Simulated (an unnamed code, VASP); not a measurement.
## Two plane-wave programs on CdTe

The input INCAR:

```
SYSTEM = CdTe
PREC     = Accurate       ! precision mode
ENCUT    = 520            ! plane-wave cutoff, eV
EDIFF    = 1E-6           ! SCF threshold, eV
ISMEAR   = -1             ! smearing method
SIGMA    = 0.02           ! smearing width, eV
LREAL    = .FALSE.        ! projectors in reciprocal space
LASPH    = .TRUE.         ! aspherical terms in the spheres
NELM     = 60             ! most SCF steps
ALGO     = Normal         ! electronic algorithm
ISIF     = 2              ! what is computed and relaxed
LWAVE    = .FALSE.        ! write WAVECAR
LCHARG   = .FALSE.        ! write CHGCAR
GGA      = PE             ! functional
NBANDS   = 36             ! bands
```

File KPOINTS:

```
Automatic mesh
0
G
  6 4 1
  0 0 0
```

The input POSCAR:

```
CdTe
1.0
    4.6780529383      0.0000000000      0.0000000000
    0.0000000000      6.6157659109      0.0000000000
    0.0000000000      0.0000000000     20.6781000000
Cd Te
3 3
Direct
    0.2500000000      0.0847967788      0.4110102553
    0.7500000000      0.6696327061      0.4999966592
    0.2500000000      0.0848050016      0.5889874455
    0.7500000000      0.8759841736      0.3781483870
    0.2500000000      0.4087919991      0.5000028109
    0.7500000000      0.8759893408      0.6218544422
```

Input for the unnamed code:

```yaml
crystal:
  lattice:
    - [4.6780529383, 0.0, 0.0]
    - [0.0, 6.6157659109, 0.0]
    - [0.0, 0.0, 20.6781]
  atoms:
    - { symbol: Cd, position: [0.25, 0.0847967788, 0.4110102553] }
    - { symbol: Te, position: [0.75, 0.8759841736, 0.378148387] }
    - { symbol: Cd, position: [0.75, 0.6696327061, 0.4999966592] }
    - { symbol: Te, position: [0.25, 0.4087919991, 0.5000028109] }
    - { symbol: Cd, position: [0.25, 0.0848050016, 0.5889874455] }
    - { symbol: Te, position: [0.75, 0.8759893408, 0.6218544422] }
kpoints:
  mp_grid: { grid: [6, 4, 1] }
scf:
  occupations: { method: fermi_dirac, width: 0.02 }
hamiltonian:
  xc: pbe
  pseudopotentials: { kind: paw }
output:
  forces: true
  stress: true
  eigenvalues: true
  core_levels:
    shells: { Cd: ["3d"] }
    counted_from: conduction_bottom
    add_spin: false
```

Alike in both runs: task single point; functional PBE; k mesh 6 × 4 × 1; occupations fermi-dirac, width 0.02 eV; no spin polarisation.

|  | VASP | unnamed code |
| --- | --- | --- |
| version | VASP 6.6.1 | unnamed code |
| potentials or method | VASP PAW PBE potentials, release 64 (Cd, Te) | PAW with the unnamed code's default frozen-core files, scalar-relativistic |
| plane-wave cutoff (eV) | 520 | 420 |
| valence electrons in the cell | 54 | 108 |

```csv
,VASP,unnamed code,unnamed code less VASP
gap on the k mesh at the Fermi level (eV),1.47,1.47,+0.008
rms of the force components (eV/Å),0.011,0.005,-0.0064
```

VASP's potentials hold 54 valence electrons a cell and the unnamed code's 108, so a difference there can come from the potentials and not from the codes. The unnamed code's warnings: structure snapped to symmetry.

Spin-orbit coupling is off throughout.

Cost of the runs:

|  | unnamed code | VASP |
| --- | --- | --- |
| wall time | 102 s | not given |
| run on | 2 threads | 1 core |
| processor | Arm Neoverse V1 | Intel Xeon 6975P-C |
| launch command | `dft run input.yaml --threads 2 --pin off --max-ram 4096MiB --backend cpu --events-out ev --progress --plain --runs-dir out` | `mpirun -np 1 vasp_std > vasp.out` |

Each run was timed once on a shared host, so it is rough. A time includes anything else that the run computed. The unnamed code was a development build.
